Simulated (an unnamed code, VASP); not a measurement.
## SrNbSn in VASP and in the unnamed code

```xyz
6
Lattice="4.7895 0.0000 0.0000 0.0000 4.7895 0.0000 0.0000 0.0000 7.9601" Properties=species:S:1:pos:R:3 pbc="T T T"
Nb    0.0000    0.0000    0.0000
Nb    2.3948    2.3948    0.0000
Sn    0.0000    2.3948    5.3094
Sn    2.3948    0.0000    2.6507
Sr    0.0000    2.3948    1.6398
Sr    2.3948    0.0000    6.3203
```

Alike in both runs: task single point; functional r2SCAN; k mesh 7 × 7 × 5; no spin polarisation.

|  | VASP | unnamed code |
| --- | --- | --- |
| version | VASP 6.6.1 | unnamed code |
| potentials or method | VASP PAW PBE potentials, release 64 (Nb_sv, Sn_d, Sr_sv) | PAW plane waves |
| plane-wave cutoff (eV) | 520 | 500 |
| occupations | fermi-dirac, width 0.1 eV | fermi-dirac |
| valence electrons in the cell | 74 | 74 |

The unnamed code gave:

* pressure (GPa): -2.0
* traceless stress, the component that is largest in VASP (GPa): -1.89
* rms of the force components (eV/Å): 1.264

Which values does VASP return?

Pressure (GPa): -1.9; traceless stress, the component that is largest in VASP (GPa): -1.86; rms of the force components (eV/Å): 1.275.

VASP's potentials were made for PBE, not for r2SCAN. Atom by atom the forces differ by 0.017 eV/Å (rms over components).
